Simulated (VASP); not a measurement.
# WS2 (Tungstenite) (P6_3/mmc) in VASP: notebook

Runs on WS2 (Tungstenite). Level: PBE+D3(BJ). Tasks: relaxation of cell and atoms.

All numbers are computed with VASP 6.6.1; they aren't measurements. Logs are shortened: lines on timing, memory, paths and dates and some standing lists are left out, and cuts for length are marked.

## (1) The cell of the first run

Symmetry: P6_3/mmc, No. 194, hexagonal system. The conventional cell has a = 3.154 Å, b = 3.154 Å, c = 12.143 Å, α = 90.00°, β = 90.00°, γ = 120.00°. W (site symmetry -6m2) has 6 S at 2.41 Å and 6 W at 3.15 Å within 3.2 Å. Within 3.2 Å of S (site symmetry 3m) lie 3 W at 2.41 Å and 7 S at 3.15 Å.

## (2) Relaxation of cell and atoms, PBE+D3(BJ)

The input, INCAR:

```
ALGO     = Normal         # electronic algorithm
EDIFF    = 1E-6           # SCF threshold, eV
EDIFFG   = -0.001         # ionic threshold
ENCUT    = 600            # plane-wave cutoff, eV
GGA      = PE             # functional
IBRION   = 2              # ionic algorithm
ISIF     = 3              # what is computed and relaxed
ISMEAR   = 0              # smearing method
IVDW     = 12             # dispersion correction
LASPH    = True           # aspherical terms in the spheres
LCHARG   = False          # write CHGCAR
LREAL    = False          # projectors in reciprocal space
LWAVE    = False          # write WAVECAR
NELM     = 100            # most SCF steps
NSW      = 80             # ionic steps
PREC     = Accurate       # precision mode
SIGMA    = 0.01           # smearing width, eV
```

The input, KPOINTS:

```
k-points
0
Gamma
  12 12 4
```

The input, POSCAR:

```
WS2
1.0
    3.1537892925      0.0000000000      0.0000000000
   -1.5768946462      2.7312616455      0.0000000000
    0.0000000000      0.0000000000     12.1432923248
W S
2 4
Direct
    0.3333333333      0.6666666667      0.2500000000
    0.6666666667      0.3333333333      0.7500000000
    0.3333333333      0.6666666667      0.6203061930
    0.6666666667      0.3333333333      0.1203061930
    0.3333333333      0.6666666667      0.8796938070
    0.6666666667      0.3333333333      0.3796938070
```

Potentials or basis: VASP PAW PBE potentials, release 64 (W_sv, S).

Started as:

```bash
cat potpaw_PBE.64/W_sv/POTCAR potpaw_PBE.64/S/POTCAR > POTCAR
mpirun -np 1 vasp_std > vasp.out
```

OUTCAR:

```text
EDIFF = 1E-6
   EDIFFG = -0.001
   ENCUT = 600
   GGA = PE
   IBRION = 2
   ISIF = 3
   ISMEAR = 0
   IVDW = 12
   LASPH = True
   LREAL = False
   NELM = 100
   NSW = 80
   PREC = Accurate
 IVDW          = 12

 ion  position               nearest neighbor table
   1  0.333  0.667  0.250-   4 2.41   6 2.41   4 2.41   6 2.41   4 2.41   6 2.41
   2  0.667  0.333  0.750-   3 2.41   5 2.41   3 2.41   5 2.41   3 2.41   5 2.41
   3  0.333  0.667  0.620-   2 2.41   2 2.41   2 2.41
   4  0.667  0.333  0.120-   1 2.41   1 2.41   1 2.41
   5  0.333  0.667  0.880-   2 2.41   2 2.41   2 2.41
   6  0.667  0.333  0.380-   1 2.41   1 2.41   1 2.41

  LATTYP: Found a hexagonal cell.
 ALAT       =     3.1537892925
 C/A-ratio  =     3.8503816199

  Lattice vectors:

 A1 = (   3.1537892925,   0.0000000000,   0.0000000000)
 A2 = (  -1.5768946462,   2.7312616455,   0.0000000000)
 A3 = (   0.0000000000,   0.0000000000,  12.1432923248)

Analysis of symmetry for initial positions (statically):
=====================================================================
 Subroutine PRICEL returns:
 Original cell was already a primitive cell.

 Routine SETGRP: Setting up the symmetry group for a
 hexagonal supercell.

 Subroutine GETGRP returns: Found 24 space group operations
 (whereof 12 operations were pure point group operations)
 out of a pool of 24 trial point group operations.

The static configuration has the point symmetry D_3d.
 The point group associated with its full space group is D_6h.

Analysis of symmetry for dynamics (positions and initial velocities):
=====================================================================
 Subroutine PRICEL returns:
 Original cell was already a primitive cell.

 Routine SETGRP: Setting up the symmetry group for a
 hexagonal supercell.

 Subroutine GETGRP returns: Found 24 space group operations
 (whereof 12 operations were pure point group operations)
 out of a pool of 24 trial point group operations.

The dynamic configuration has the point symmetry D_3d.
 The point group associated with its full space group is D_6h.

 Subroutine INISYM returns: Found 24 space group operations
 (whereof 12 operations are pure point group operations),
 and found     1 'primitive' translations

----------------------------------------------------------------------------------------

                                     Primitive cell

  volume of cell :     104.6002

  direct lattice vectors                    reciprocal lattice vectors
     3.153789292  0.000000000  0.000000000     0.317078887  0.183065581  0.000000000
    -1.576894646  2.731261646  0.000000000     0.000000000  0.366131162  0.000000000
     0.000000000  0.000000000 12.143292325     0.000000000  0.000000000  0.082349990

  length of vectors
[... 90 lines left out ...]
   EDIFF  = 0.1E-05   stopping-criterion for ELM
   LREAL  =      F    real-space projection
   EDIFFG = -.1E-02   stopping-criterion for IOM
   NSW    =     80    number of steps for IOM
   IBRION =      2    ionic relax: 0-MD 1-quasi-New 2-CG
   NFREE  =      1    steps in history (QN), initial steepest desc. (CG)
   ISIF   =      3    stress and relaxation
   ISYM   =      2    0-nonsym 1-usesym 2-fastsym
   POTIM  = 0.5000    time-step for ionic-motion
   TEBEG  =    0.0;   TEEND  =   0.0 temperature during run
   PSTRESS=    0.0 pullay stress
   NELECT =      52.0000    total number of electrons
   NUPDOWN=      -1.0000    fix difference up-down
   EMIN   =  10.00;   EMAX   =-10.00  energy-range for DOS
   EFERMI =   0.00;   METHOD = LEGACY
   ISMEAR =     0;   SIGMA  =   0.01  broadening in eV -4-tet -1-fermi 0-gaus
   EFERMI_NEDOS =   21; number of points for ismear=-14 and -15
   IALGO  =     38    algorithm
   IMIX   =      4    mixing-type and parameters
     AMIX     =   0.40;   BMIX     =  1.00
     AMIX_MAG =   1.60;   BMIX_MAG =  1.00
  volume/ion in A,a.u.               =      17.43       117.65
  Fermi-wavevector in a.u.,A,eV,Ry     =   1.296876  2.450740 22.883468  1.681887
  Thomas-Fermi vector in A             =   2.428304
   LORBIT       =      0    0 simple, 1 ext, 2 COOP (PROOUT), +10 PAW based schemes
   GGA     = PE    functional components
   LHFCALC =     F    Hartree Fock is set to
   AEXX    =    0.0000 exact exchange contribution
   IVDW    =    12    specifies the selected vdW correction
   LEPSILON=     F    determine dielectric tensor
   LRPA    =     F    only Hartree local field effects (RPA)
 conjugate gradient relaxation of ions
 non-spin polarized calculation
 Gauss-broadening in eV      SIGMA  =   0.01
  energy-cutoff  :      600.00
  volume of cell :      104.60
 maximum number of plane-waves:      3505
 NGX is ok and might be reduce to    28
   NGX = 13   NGY = 13   NGZ = 49

--------------------------------------- Ionic step        1  -------------------------------------------

 number of electron      51.9999997 magnetization

 Free energy of the ion-electron system (eV)
  ---------------------------------------------------
  ext. energy  EPLUGINS =         0.00000000
  ---------------------------------------------------
  free energy    TOTEN  =       -47.19093786 eV

  energy without entropy =      -47.19093786  energy(sigma->0) =      -47.19093786

------------------------ aborting loop because EDIFF is reached ----------------------------------------

 Edisp (eV)   -2.61071

 E8    (eV) :    -1.0971
[... 117 lines left out ...]
  FREE ENERGIE OF THE ION-ELECTRON SYSTEM (eV)
  ---------------------------------------------------
  free  energy   TOTEN  =       -49.8016475069 eV

  energy  without entropy=      -49.8016475069  energy(sigma->0) =      -49.80164751

[... ionic steps 4 to 16 ...]

--------------------------------------- Ionic step       17  -------------------------------------------

 number of electron      51.9999997 magnetization

------------------------ aborting loop because EDIFF is reached ----------------------------------------
[... 83 lines left out ...]
--------------------------------------- Ionic step       19  -------------------------------------------

 number of electron      51.9999997 magnetization

 Free energy of the ion-electron system (eV)
  ---------------------------------------------------
  ext. energy  EPLUGINS =         0.00000000
  ---------------------------------------------------
  free energy    TOTEN  =       -47.19120605 eV

  energy without entropy =      -47.19120605  energy(sigma->0) =      -47.19120605

 E-fermi :   7.8212     XC(G=0): -11.0776

 val. band max:        7.7288855799   @ k =   0.0000   0.0000   0.0000
 cond. band min:       8.6359322172   @ k =   0.1667   0.1667   0.0000
 fundamental gap:      0.9070466373
 Fermi energy:         7.8212488600

 k-point     1 :       0.0000    0.0000    0.0000
  band No.  band energies     occupation
      1     -66.9206      2.00000
      2     -66.9206      2.00000
      3     -31.1780      2.00000
      4     -31.1780      2.00000
      5     -31.0000      2.00000
      6     -31.0000      2.00000
[... 805 lines left out ...]
     30       9.9749      0.00000
     31      10.6636      0.00000

 [... further k-points ...]

------------------------ aborting loop because EDIFF is reached ----------------------------------------

 Edisp (eV)   -2.61044

 E8    (eV) :    -1.0970
[... 29 lines left out ...]
  FREE ENERGIE OF THE ION-ELECTRON SYSTEM (eV)
  ---------------------------------------------------
  free  energy   TOTEN  =       -49.8016480605 eV

  energy  without entropy=      -49.8016480605  energy(sigma->0) =      -49.80164806

 reached required accuracy - stopping structural energy minimisation
```

OSZICAR:

```text
N       E                     dE             d eps       ncg     rms          rms(c)
DAV:   1     0.555025949288E+03    0.55503E+03   -0.31075E+04  3806   0.187E+03
DAV:   2    -0.114606503220E+02   -0.56649E+03   -0.55409E+03  4135   0.479E+02
DAV:   3    -0.488902871900E+02   -0.37430E+02   -0.36980E+02  4528   0.108E+02
[... 92 lines left out ...]
DAV:   1    -0.471912142291E+02    0.24845E-04   -0.75829E-07  1914   0.833E-03    0.218E-03
DAV:   2    -0.471912142388E+02   -0.96288E-08   -0.16616E-07  1914   0.309E-03
  18 F= -.49801648E+02 E0= -.49801648E+02  d E =0.181577E-06
       N       E                     dE             d eps       ncg     rms          rms(c)
DAV:   1    -0.471912060203E+02    0.82089E-05   -0.10037E-07  1914   0.292E-03    0.665E-04
DAV:   2    -0.471912060548E+02   -0.34578E-07   -0.31090E-08  1907   0.131E-03
  19 F= -.49801648E+02 E0= -.49801648E+02  d E =0.873864E-07
```

CONTCAR:

```text
WS2
   1.00000000000000
     3.1541603742050479    0.0000000000000068    0.0000000000000000
    -1.5770801870525124    2.7315830116834521    0.0000000000000000
    -0.0000000000000000    0.0000000000000000   12.1416837614356279
  W               S
     2     4
Direct
     0.3333333332999970    0.6666666667000030    0.2500000000000000
     0.6666666667000030    0.3333333332999970    0.7500000000000000
     0.3333333332999970    0.6666666667000030    0.6203031417162587
     0.6666666667000030    0.3333333332999970    0.1203031417162588
     0.3333333332999970    0.6666666667000030    0.8796968582837413
     0.6666666667000030    0.3333333332999970    0.3796968582837411

  0.00000000E+00  0.00000000E+00  0.00000000E+00
  0.00000000E+00  0.00000000E+00  0.00000000E+00
  0.00000000E+00  0.00000000E+00  0.00000000E+00
  0.00000000E+00  0.00000000E+00  0.00000000E+00
  0.00000000E+00  0.00000000E+00  0.00000000E+00
  0.00000000E+00  0.00000000E+00  0.00000000E+00
```

It took 20 min on 1 thread of Intel Xeon Platinum 8259CL at 2.50GHz (Skylake/Cascade Lake), shared host; peak memory 0.39 GiB.

Results:

```
Free energy                            : -49.8016 eV
Relaxed volume                         : 17.44 Å³/atom
Relaxed cell                           : a = 3.154 Å, b = 3.154 Å, c = 12.142 Å, α = 90.00°, β = 90.00°, γ = 120.00°
Space group after relaxing (to 0.05 Å) : P6_3/mmc (No. 194)
Energy gained by relaxing              : 0.0 meV/atom
Ionic steps                            : 19
Pressure after relaxing                : 0.0 GPa
Band gap on the k mesh                 : 0.91 eV, indirect (least direct gap 1.83 eV)
Dispersion energy per atom             : -0.435 eV
```

Final structure:
```yaml
crystal:
  lattice:
    - [3.15416, 0.00000, 0.00000]
    - [-1.57708, 2.73158, 0.00000]
    - [0.00000, 0.00000, 12.14168]
  atoms:
    - { symbol: W, position: [0.33333, 0.66667, 0.25000] }
    - { symbol: W, position: [0.66667, 0.33333, 0.75000] }
    - { symbol: S, position: [0.33333, 0.66667, 0.62030] }
    - { symbol: S, position: [0.66667, 0.33333, 0.12030] }
    - { symbol: S, position: [0.33333, 0.66667, 0.87970] }
    - { symbol: S, position: [0.66667, 0.33333, 0.37970] }
```

Levels at points of the mesh, in eV from the valence-band top:
```csv
k point,band 23,band 24,band 25,band 26,band 27,band 28,band 29,band 30
"(0.00, 0.00, 0.00)",-2.20,-1.42,-1.28,0.00,2.26,2.26,2.28,2.28
"(0.50, 0.00, 0.00)",-2.03,-1.78,-1.78,-1.56,2.29,2.34,2.55,2.88
"(0.00, 0.00, 0.50)",-2.24,-2.24,-0.31,-0.31,2.25,2.25,2.25,2.25
"(0.50, 0.00, 0.50)",-1.90,-1.90,-1.65,-1.65,2.31,2.31,2.74,2.74
```

Caveat: spin-orbit coupling is left out, which moves the levels of the heavy elements.

## (3) Relaxation of cell and atoms, PBE+D3(BJ)

This run uses another cell than the first one, of 18.24 Å³/atom, 1.047 times its volume.

The input, INCAR:

```
SYSTEM = WS2
PREC = Accurate
ENCUT = 600
EDIFF = 1E-6
ISMEAR = 0
SIGMA = 0.02
LREAL = .FALSE.
LASPH = .TRUE.
NELM = 100
ALGO = Normal
ISIF = 3
LWAVE = .FALSE.
LCHARG = .FALSE.
GGA = PE
IVDW = 12
IBRION = 2
NSW = 100
EDIFFG = -0.005
```

The input, KPOINTS:

```
Automatic mesh
0
G
  12 12 4
  0 0 0
```

The input, POSCAR:

```
WS2
1.0
    3.1800000000      0.0000000000      0.0000000000
   -1.5900000000      2.7539607840      0.0000000000
    0.0000000000      0.0000000000     12.5000000000
W S
2 4
Direct
    0.3333333333      0.6666666667      0.2500000000
    0.6666666667      0.3333333333      0.7500000000
    0.3333333333      0.6666666667      0.6250000000
    0.6666666667      0.3333333333      0.1250000000
    0.3333333333      0.6666666667      0.8750000000
    0.6666666667      0.3333333333      0.3750000000
```

Potentials or basis: VASP PAW PBE potentials, release 64 (W_sv, S).

Started as:

```bash
cat potpaw_PBE.64/W_sv/POTCAR potpaw_PBE.64/S/POTCAR > POTCAR
mpirun -np 1 vasp_std > vasp.out
```

Run time: 51 min. Hardware: 1 thread of Intel Xeon Platinum 8175M at 2.50GHz (Skylake/Cascade Lake), shared host; peak memory 0.42 GiB.

Results (log left out):

```yaml
Free_energy: -49.8022 eV
Relaxed_volume: 17.43 Å³/atom
Relaxed_cell: a = 3.154 Å, b = 3.154 Å, c = 12.141 Å, α = 90.00°, β = 90.00°, γ = 120.00°
Space_group_after_relaxing_to_0.05_Å: P6_3/mmc (No. 194)
Energy_gained_by_relaxing: 5.5 meV/atom
Ionic_steps: 14
Pressure_after_relaxing: 0.0 GPa
Band_gap_on_the_k_mesh: 0.91 eV, indirect (least direct gap 1.83 eV)
Dispersion_energy_per_atom: -0.435 eV
```

Step by step:
```tsv
step	energy change (eV)	largest force (eV/Å)	pressure (GPa)	volume (Å³)
1	0.0000	0.1375	-1.53	109.47
2	-0.0074	0.3297	1.83	106.74
3	-0.0119	0.2560	0.51	107.76
4	-0.0146	0.0713	-0.67	107.53
5	-0.0164	0.0532	-0.22	107.62
6	-0.0201	0.0480	-0.21	107.24
7	-0.0288	0.0343	-0.14	106.08
8	-0.0309	0.0032	0.17	103.77
9	-0.0329	0.0245	0.02	104.82
10	-0.0329	0.0221	0.04	104.68
11	-0.0324	0.0749	-0.40	104.65
12	-0.0330	0.0015	-0.07	104.67
13	-0.0329	0.0054	0.16	104.47
14	-0.0330	0.0009	0.01	104.60
```

Final structure:
```cif
data_structure
_symmetry_space_group_name_H-M 'P 1'
_symmetry_Int_Tables_number 1
_cell_length_a 3.1542
_cell_length_b 3.1542
_cell_length_c 12.1408
_cell_angle_alpha 90.000
_cell_angle_beta 90.000
_cell_angle_gamma 120.000
_cell_volume 104.60
loop_
_atom_site_label
_atom_site_type_symbol
_atom_site_fract_x
_atom_site_fract_y
_atom_site_fract_z
_atom_site_occupancy
W1 W 0.33333 0.66667 0.25000 1
W2 W 0.66667 0.33333 0.75000 1
S1 S 0.33333 0.66667 0.62030 1
S2 S 0.66667 0.33333 0.12030 1
S3 S 0.33333 0.66667 0.87970 1
S4 S 0.66667 0.33333 0.37970 1
```

Levels at points of the mesh, in eV from the valence-band top:
```
           k point  band 24  band 25  band 26  band 27  band 28  band 29
(0.00, 0.00, 0.00)    -1.42    -1.28     0.00     2.26     2.26     2.28
(0.50, 0.00, 0.00)    -1.78    -1.78    -1.56     2.29     2.34     2.55
(0.00, 0.00, 0.50)    -2.24    -0.31    -0.31     2.25     2.25     2.25
(0.50, 0.00, 0.50)    -1.90    -1.65    -1.65     2.31     2.31     2.74
```

Caveat: spin-orbit coupling is left out, which moves the levels of the heavy elements. A k mesh can miss the band edges.
